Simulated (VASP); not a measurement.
# PbS in VASP: notebook

Runs on PbS. Level: PBEsol. Tasks: single point.

All numbers are computed with VASP 6.6.1; they aren't measurements. Logs are shortened: lines on timing, memory, paths and dates and some standing lists are left out, and cuts for length are marked.

### Step 1. The cell of the first run

The typed cell holds 4 atoms: a = 4.068 Å, b = 4.068 Å, c = 7.313 Å, α = 90.00°, β = 90.00°, γ = 120.00°.

### Step 2. Single point, PBEsol

Contents of INCAR:

```
  PREC = Accurate
  ENCUT = 520
  EDIFF = 1E-6
  ISMEAR = 0
  SIGMA = 0.03
  LREAL = False
  LASPH = True
  NELM = 60
  ALGO = Normal
  ISIF = 2
  LWAVE = False
  LCHARG = False
  GGA = PS
  NBANDS = 28
```

Contents of KPOINTS:

```
regular mesh
0
Gamma
  9 9 6
```

Contents of POSCAR:

```
PbS
1.0
    2.0338043806     -3.5227081383      0.0000000000
    2.0338043806      3.5227081383      0.0000000000
    0.0000000000      0.0000000000      7.3127322585
Pb S
2 2
Direct
    0.0000110101      0.9999889899      0.4744806178
    0.9999889899      0.0000110101      0.9744806178
    0.6666671182      0.3333328818      0.7047193822
    0.3333328818      0.6666671182      0.2047193822
```

Potentials or basis: VASP PAW PBE potentials, release 64 (Pb_d, S).

Launch:

```sh
$ cat potpaw_PBE.64/Pb_d/POTCAR potpaw_PBE.64/S/POTCAR > POTCAR
$ mpirun -np 1 vasp_std > vasp.out
```

OUTCAR:

```text
PREC = Accurate
   ENCUT = 520
   EDIFF = 1E-6
   ISMEAR = 0
   LREAL = False
   LASPH = True
   NELM = 60
   ISIF = 2
   GGA = PS

 ion  position               nearest neighbor table
   1  0.000  1.000  0.474-   3 2.89   3 2.89   3 2.89   4 3.07   4 3.07   4 3.07   2 3.66   2 3.66

   2  1.000  0.000  0.974-   4 2.89   4 2.89   4 2.89   3 3.07   3 3.07   3 3.07   1 3.66   1 3.66

   3  0.667  0.333  0.705-   1 2.89   1 2.89   1 2.89   2 3.07   2 3.07   2 3.07
   4  0.333  0.667  0.205-   2 2.89   2 2.89   2 2.89   1 3.07   1 3.07   1 3.07

  LATTYP: Found a base centered orthorhombic cell.
 ALAT       =     4.0676087612
 B/A-ratio  =     1.7320781546
 C/A-ratio  =     1.7977963683

  Lattice vectors:

 A1 = (   2.0338043806,  -3.5227081383,   0.0000000000)
 A2 = (   2.0338043806,   3.5227081383,   0.0000000000)
 A3 = (   0.0000000000,   0.0000000000,   7.3127322585)

Analysis of symmetry for initial positions (statically):
=====================================================================
 Subroutine PRICEL returns:
 Original cell was already a primitive cell.

 Routine SETGRP: Setting up the symmetry group for a
 base centered orthorhombic supercell.

 Subroutine GETGRP returns: Found  4 space group operations
 (whereof  2 operations were pure point group operations)
 out of a pool of  8 trial point group operations.

The static configuration has the point symmetry C_1h.
 The point group associated with its full space group is C_2v.

Analysis of symmetry for dynamics (positions and initial velocities):
=====================================================================
 Subroutine PRICEL returns:
 Original cell was already a primitive cell.

 Routine SETGRP: Setting up the symmetry group for a
 base centered orthorhombic supercell.

 Subroutine GETGRP returns: Found  4 space group operations
 (whereof  2 operations were pure point group operations)
 out of a pool of  8 trial point group operations.

The dynamic configuration has the point symmetry C_1h.
 The point group associated with its full space group is C_2v.

 Subroutine INISYM returns: Found  4 space group operations
 (whereof  2 operations are pure point group operations),
 and found     1 'primitive' translations

----------------------------------------------------------------------------------------

                                     Primitive cell

  volume of cell :     104.7841

  direct lattice vectors                    reciprocal lattice vectors
     2.033804381 -3.522708138  0.000000000     0.245844686 -0.141936255  0.000000000
     2.033804381  3.522708138  0.000000000     0.245844686  0.141936255  0.000000000
     0.000000000  0.000000000  7.312732258     0.000000000  0.000000000  0.136747793

  length of vectors
     4.067656928  4.067656928  7.312732258     0.283875871  0.283875871  0.136747793

  position of ions in fractional coordinates (direct lattice)
     0.000011010  0.999988990  0.474480618
     0.999988990  0.000011010  0.974480618
     0.666667118  0.333332882  0.704719382
     0.333332882  0.666667118  0.204719382

  ion indices of the primitive-cell ions
   primitive index   ion index
                 1           1
                 2           2
                 3           3
                 4           4

----------------------------------------------------------------------------------------

 KPOINTS: regular mesh

Automatic generation of k-mesh.
 Grid dimensions read from file:
 generate k-points for:    9    9    6

 Generating k-lattice:

  Cartesian coordinates                     Fractional coordinates (reciprocal lattice)
     0.027316076 -0.015770695  0.000000000     0.111111111  0.000000000  0.000000000
     0.027316076  0.015770695  0.000000000     0.000000000  0.111111111  0.000000000
     0.000000000  0.000000000  0.022791299     0.000000000  0.000000000  0.166666667

  Length of vectors
     0.031541763  0.031541763  0.022791299

  Shift w.r.t. Gamma in fractional coordinates (k-lattice)
     0.000000000  0.000000000  0.000000000

 Subroutine IBZKPT returns following result:
 ===========================================

 Found    100 irreducible k-points:

 Following reciprocal coordinates:
            Coordinates               Weight
  0.000000  0.000000  0.000000      1.000000
  0.111111 -0.000000  0.000000      4.000000
  0.222222  0.000000  0.000000      4.000000
  0.333333  0.000000  0.000000      4.000000
  0.444444  0.000000  0.000000      4.000000
  0.111111  0.111111  0.000000      2.000000
[... 16 lines left out ...]
 -0.333333  0.333333  0.000000      2.000000
  0.444444  0.444444  0.000000      2.000000
 [... further k-points ...]
   k-points           NKPTS =    100   k-points in BZ     NKDIM =    100   number of bands    NBANDS=     28
   number of dos      NEDOS =    301   number of ions     NIONS =      4
   total plane-waves  NPLWV =  48600
   dimension x,y,z NGX =    30 NGY =   30 NGZ =   54
   dimension x,y,z NGXF=    60 NGYF=   60 NGZF=  108
   ions per type =               2   2
   NGX,Y,Z   is equivalent  to a cutoff of  12.26, 12.26, 12.28 a.u.
   NGXF,Y,Z  is equivalent  to a cutoff of  24.52, 24.52, 24.55 a.u.
 SYSTEM =  unknown system
   PREC   = accura    normal or accurate (medium, high low for compatibility)
   ISTART =      0    job   : 0-new  1-cont  2-samecut
   ICHARG =      2    charge: 1-file 2-atom 10-const
   ISPIN  =      1    spin polarized calculation?
   LNONCOLLINEAR =      F non collinear calculations
   LSORBIT =      F    spin-orbit coupling
   LASPH  =      T    aspherical Exc in radial PAW
   ENCUT  =  520.0 eV  38.22 Ry    6.18 a.u.   7.56  7.56 13.60*2*pi/ulx,y,z
   NELM   =     60;   NELMIN=  2; NELMDL= -5     # of ELM steps
   EDIFF  = 0.1E-05   stopping-criterion for ELM
   LREAL  =      F    real-space projection
   EDIFFG = 0.1E-04   stopping-criterion for IOM
   NSW    =      0    number of steps for IOM
   IBRION =     -1    ionic relax: 0-MD 1-quasi-New 2-CG
   NFREE  =      0    steps in history (QN), initial steepest desc. (CG)
   ISIF   =      2    stress and relaxation
   ISYM   =      2    0-nonsym 1-usesym 2-fastsym
   POTIM  = 0.5000    time-step for ionic-motion
   TEBEG  =    0.0;   TEEND  =   0.0 temperature during run
   PSTRESS=    0.0 pullay stress
   NELECT =      40.0000    total number of electrons
   NUPDOWN=      -1.0000    fix difference up-down
   EMIN   =  10.00;   EMAX   =-10.00  energy-range for DOS
   EFERMI =   0.00;   METHOD = LEGACY
   ISMEAR =     0;   SIGMA  =   0.03  broadening in eV -4-tet -1-fermi 0-gaus
   EFERMI_NEDOS =   21; number of points for ismear=-14 and -15
   IALGO  =     38    algorithm
   IMIX   =      4    mixing-type and parameters
     AMIX     =   0.40;   BMIX     =  1.00
     AMIX_MAG =   1.60;   BMIX_MAG =  1.00
  volume/ion in A,a.u.               =      26.20       176.78
  Fermi-wavevector in a.u.,A,eV,Ry     =   1.187580  2.244201 19.188936  1.410347
  Thomas-Fermi vector in A             =   2.323729
   LORBIT       =      0    0 simple, 1 ext, 2 COOP (PROOUT), +10 PAW based schemes
   GGA     = PS    functional components
   LHFCALC =     F    Hartree Fock is set to
   AEXX    =    0.0000 exact exchange contribution
   IVDW    =     0    specifies the selected vdW correction
   LEPSILON=     F    determine dielectric tensor
   LRPA    =     F    only Hartree local field effects (RPA)
 non-spin polarized calculation
 Gauss-broadening in eV      SIGMA  =   0.03
  energy-cutoff  :      520.00
  volume of cell :      104.78
 maximum number of plane-waves:      2865
   NGX = 15   NGY = 15   NGZ = 27

 number of electron      39.9999993 magnetization

 Free energy of the ion-electron system (eV)
  ---------------------------------------------------
  ext. energy  EPLUGINS =         0.00000000
  ---------------------------------------------------
  free energy    TOTEN  =       -18.65964924 eV

  energy without entropy =      -18.65964888  energy(sigma->0) =      -18.65964906

 E-fermi :   5.8839     XC(G=0):  -9.8484

 val. band max:        5.8105342319   @ k =   0.3333   0.3333   0.0000
 cond. band min:       5.9633813673   @ k =   0.4444   0.0000   0.0000
 fundamental gap:      0.1528471354
 Fermi energy:         5.8839416143

 k-point     1 :       0.0000    0.0000    0.0000
  band No.  band energies     occupation
      1     -11.2546      2.00000
      2     -11.1859      2.00000
      3     -11.1859      2.00000
      4     -11.1661      2.00000
      5     -11.1661      2.00000
      6     -11.1493      2.00000
[... 20 lines left out ...]
     27      11.9890      0.00000
     28      13.1784      0.00000

 k-point     2 :       0.1111   -0.0000    0.0000
  band No.  band energies     occupation
      1     -11.2509      2.00000
      2     -11.1986      2.00000
      3     -11.1799      2.00000
      4     -11.1684      2.00000
      5     -11.1585      2.00000
      6     -11.1553      2.00000
[... 20 lines left out ...]
     27      11.8896      0.00000
     28      11.9689      0.00000

 k-point     3 :       0.2222    0.0000    0.0000
  band No.  band energies     occupation
      1     -11.2454      2.00000
      2     -11.2330      2.00000
      3     -11.1758      2.00000
      4     -11.1715      2.00000
      5     -11.1634      2.00000
      6     -11.1406      2.00000
[... 20 lines left out ...]
     27      11.4029      0.00000
     28      12.6256      0.00000

 k-point     4 :       0.3333    0.0000    0.0000
  band No.  band energies     occupation
      1     -11.2820      2.00000
      2     -11.2323      2.00000
      3     -11.1858      2.00000
      4     -11.1717      2.00000
      5     -11.1676      2.00000
      6     -11.1205      2.00000
[... 578 lines left out ...]
     27      11.3149      0.00000
     28      13.9890      0.00000

 k-point    23 :      -0.3333    0.3333    0.0000
  band No.  band energies     occupation
      1     -11.2820      2.00000
      2     -11.2323      2.00000
      3     -11.1858      2.00000
      4     -11.1717      2.00000
      5     -11.1676      2.00000
      6     -11.1205      2.00000
[... 20 lines left out ...]
     27      11.5348      0.00000
     28      13.6650      0.00000

 k-point    24 :       0.4444    0.4444    0.0000
  band No.  band energies     occupation
      1     -11.3049      2.00000
      2     -11.2256      2.00000
      3     -11.1926      2.00000
      4     -11.1788      2.00000
      5     -11.1656      2.00000
      6     -11.1204      2.00000
[... 20 lines left out ...]
     27      11.4024      0.00000
     28      13.7136      0.00000

 [... further k-points ...]
[... 5 lines left out ...]
  --------------------------------------------------------------------------------------
  -------------------------------------------------------------------------------------
  Total       -0.0356157     -0.0363341     -0.0547800      0.0000000      0.0000000      0.0000000
  in kB       -0.5445741     -0.5555577     -0.8376014      0.0000000      0.0000000      0.0000000
  external PRESSURE =      -0.6459111 kB  Pullay stress =       0.0000000 kB

 VOLUME and BASIS-vectors are now :
 -----------------------------------------------------------------------------
  energy-cutoff  :      520.00
  volume of cell :      104.78
      direct lattice vectors                 reciprocal lattice vectors
     2.033804381 -3.522708138  0.000000000     0.245844686 -0.141936255  0.000000000
     2.033804381  3.522708138  0.000000000     0.245844686  0.141936255  0.000000000
     0.000000000  0.000000000  7.312732258     0.000000000  0.000000000  0.136747793

 POSITION                                       TOTAL-FORCE (eV/Angst)
 -----------------------------------------------------------------------------------
      2.03380      3.52263      3.46975         0.000000      0.000096      0.000154
      2.03380     -3.52263      7.12612         0.000000     -0.000096      0.000154
      2.03380     -1.17424      5.15342         0.000000     -0.000115     -0.000154
      2.03380      1.17424      1.49706         0.000000      0.000115     -0.000154
 -----------------------------------------------------------------------------------
    total drift:                               -0.000000      0.000000     -0.002696

  FREE ENERGIE OF THE ION-ELECTRON SYSTEM (eV)
  ---------------------------------------------------
  free  energy   TOTEN  =       -18.6596492402 eV

  energy  without entropy=      -18.6596488778  energy(sigma->0) =      -18.65964906
```

It took 2.4 min on 1 thread of Intel Xeon Platinum 8488C (Sapphire Rapids), shared host; peak memory 0.37 GiB.

What came out:

| Property | Result |
| --- | --- |
| Free energy | -18.6596 eV |
| Pressure | -0.1 GPa |
| Band gap on the k mesh | 0.15 eV (least direct gap 0.57 eV) |

Levels at points of the mesh, in eV from the valence-band top:
```tsv
k point	band 17	band 18	band 19	band 20	band 21	band 22	band 23	band 24
(0.00, 0.00, 0.00)	-2.14	-1.70	-1.70	-0.05	0.52	3.20	3.20	3.66
(0.00, 0.00, 0.50)	-1.92	-1.92	-1.60	-1.60	2.52	2.52	3.29	3.29
```

Caveat: the PAW data sets were made with another functional, which shifts forces and pressure a little; spin-orbit coupling is left out, which moves the levels of the heavy elements. A k mesh can miss the band edges.

### Step 3. Single point, PBEsol

Contents of INCAR:

```
PREC = Accurate ; ENCUT = 520
EDIFF = 1E-7 ; ISMEAR = 0
SIGMA = 0.02 ; LREAL = F
LASPH = T ; NELM = 80
ALGO = Normal ; ISIF = 2
LWAVE = F ; LCHARG = T
GGA = PS ; LELF = T
LVHAR = T ; NBANDS = 28
```

Contents of KPOINTS:

```
Automatic mesh
0
Gamma
  10 10 6
```

POSCAR is that of step 2.

Potentials or basis: VASP PAW PBE potentials, release 64 (Pb_d, S).

Launch:

```sh
$ cat potpaw_PBE.64/Pb_d/POTCAR potpaw_PBE.64/S/POTCAR > POTCAR
$ mpirun -np 1 vasp_std > vasp.out
```

OUTCAR:

```text
PREC = Accurate
   ENCUT = 520
   EDIFF = 1E-7
   ISMEAR = 0
   LREAL = F
   LASPH = T
   NELM = 80
   ISIF = 2
   GGA = PS

 ion  position               nearest neighbor table
   1  0.000  1.000  0.474-   3 2.89   3 2.89   3 2.89   4 3.07   4 3.07   4 3.07   2 3.66   2 3.66

   2  1.000  0.000  0.974-   4 2.89   4 2.89   4 2.89   3 3.07   3 3.07   3 3.07   1 3.66   1 3.66

   3  0.667  0.333  0.705-   1 2.89   1 2.89   1 2.89   2 3.07   2 3.07   2 3.07
[... 942 lines left out ...]
     28      13.3630      0.00000

 [... further k-points ...]
[... 5 lines left out ...]
  --------------------------------------------------------------------------------------
  -------------------------------------------------------------------------------------
  Total       -0.0336081     -0.0343518     -0.0456256      0.0000000      0.0000000      0.0000000
  in kB       -0.5138770     -0.5252477     -0.6976279      0.0000000      0.0000000      0.0000000
  external PRESSURE =      -0.5789175 kB  Pullay stress =       0.0000000 kB

 VOLUME and BASIS-vectors are now :
 -----------------------------------------------------------------------------
  energy-cutoff  :      520.00
  volume of cell :      104.78
      direct lattice vectors                 reciprocal lattice vectors
     2.033804381 -3.522708138  0.000000000     0.245844686 -0.141936255  0.000000000
     2.033804381  3.522708138  0.000000000     0.245844686  0.141936255  0.000000000
     0.000000000  0.000000000  7.312732258     0.000000000  0.000000000  0.136747793

 POSITION                                       TOTAL-FORCE (eV/Angst)
 -----------------------------------------------------------------------------------
      2.03380      3.52263      3.46975         0.000000      0.000091      0.000711
      2.03380     -3.52263      7.12612         0.000000     -0.000091      0.000711
      2.03380     -1.17424      5.15342         0.000000     -0.000116     -0.000711
      2.03380      1.17424      1.49706         0.000000      0.000116     -0.000711
 -----------------------------------------------------------------------------------
    total drift:                               -0.000000      0.000000      0.000072

  FREE ENERGIE OF THE ION-ELECTRON SYSTEM (eV)
  ---------------------------------------------------
  free  energy   TOTEN  =       -18.6595171808 eV

  energy  without entropy=      -18.6595171808  energy(sigma->0) =      -18.65951718
```

stdout:

```text
POSCAR found type information on POSCAR PbS
 POSCAR found :  2 types and       4 ions
 scaLAPACK will be used
 -----------------------------------------------------------------------------
|                                                                             |
|                                                                             |
|     You enforced a specific xc type in the INCAR file but a different       |
|     I HOPE YOU KNOW WHAT YOU ARE DOING!                                     |
|                                                                             |
 -----------------------------------------------------------------------------

 LDA part: xc-table for (Slater+PW92), standard interpolation
 POSCAR, INCAR and KPOINTS ok, starting setup
 FFT: planning ... GRIDC
 FFT: planning ... GRID_SOFT
 FFT: planning ... GRID
 WAVECAR not read
 entering main loop
```

It took 3.4 min on 1 thread of Intel Xeon Platinum 8488C (Sapphire Rapids), shared host; peak memory 0.42 GiB.

Results:

- Free energy: -18.6595 eV
- Pressure: -0.1 GPa
- Band gap on the k mesh: 0.15 eV (least direct gap 0.57 eV)

Levels at points of the mesh, in eV from the valence-band top:
| k point | band 17 | band 18 | band 19 | band 20 | band 21 | band 22 | band 23 | band 24 |
| --- | --- | --- | --- | --- | --- | --- | --- | --- |
| (0.00, 0.00, 0.00) | -2.09 | -1.65 | -1.65 | 0.00 | 0.57 | 3.25 | 3.25 | 3.71 |
| (0.50, 0.00, 0.00) | -3.27 | -1.86 | -1.68 | -0.95 | 0.15 | 1.93 | 2.53 | 3.75 |
| (0.50, 0.50, 0.00) | -3.27 | -1.86 | -1.68 | -0.95 | 0.15 | 1.93 | 2.53 | 3.75 |
| (0.00, 0.00, 0.50) | -1.87 | -1.87 | -1.55 | -1.55 | 2.57 | 2.57 | 3.34 | 3.34 |
| (0.50, 0.00, 0.50) | -2.80 | -2.80 | -2.70 | -2.70 | 2.45 | 2.45 | 2.93 | 2.93 |
| (0.50, 0.50, 0.50) | -2.80 | -2.80 | -2.70 | -2.70 | 2.45 | 2.45 | 2.93 | 2.93 |

Caveat: the PAW data sets were made with another functional, which shifts forces and pressure a little; spin-orbit coupling is left out, which moves the levels of the heavy elements. A k mesh can miss the band edges.
